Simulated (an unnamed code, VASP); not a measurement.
## SnSe: VASP beside the unnamed code

```xyz
2
Lattice="-0.0910 3.0367 2.9924 2.9934 0.0083 2.8931 2.9794 2.9234 0.0223" Properties=species:S:1:pos:R:3 pbc="T T T"
Sn    2.8885    5.9368    3.0045
Se    2.9015    2.9237    2.9547
```

Alike in both runs: task single point; functional PBEsol; dispersion D3(BJ); k mesh 4 × 4 × 4; no spin polarisation.

|  | VASP | unnamed code |
| --- | --- | --- |
| version | VASP 6.6.1 | unnamed code |
| potentials or method | VASP PAW PBE potentials, release 64 (Sn_d, Se), cutoff 500 eV | plane waves, PAW |
| occupations | gaussian, width 0.01 eV | fixed |
| valence electrons in the cell | 20 | 30 |

VASP gave:

* pressure (GPa): -3.7
* traceless stress, the component that is largest in VASP (GPa): -2.07
* rms of the force components (eV/Å): 0.008

Estimate the unnamed code's values.

pressure (GPa): -3.8; traceless stress, the component that is largest in VASP (GPa): -2.06; rms of the force components (eV/Å): 0.008.

VASP's potentials were made for PBE, not for PBEsol. Atom by atom the forces differ by 0.001 eV/Å (rms over components). VASP's potentials hold 20 valence electrons a cell and the unnamed code's 30, so a difference there can come from the potentials and not from the codes. The unnamed code's warnings: stress scf threshold loose.

The k mesh is coarse, so the values compare programs but aren't converged.
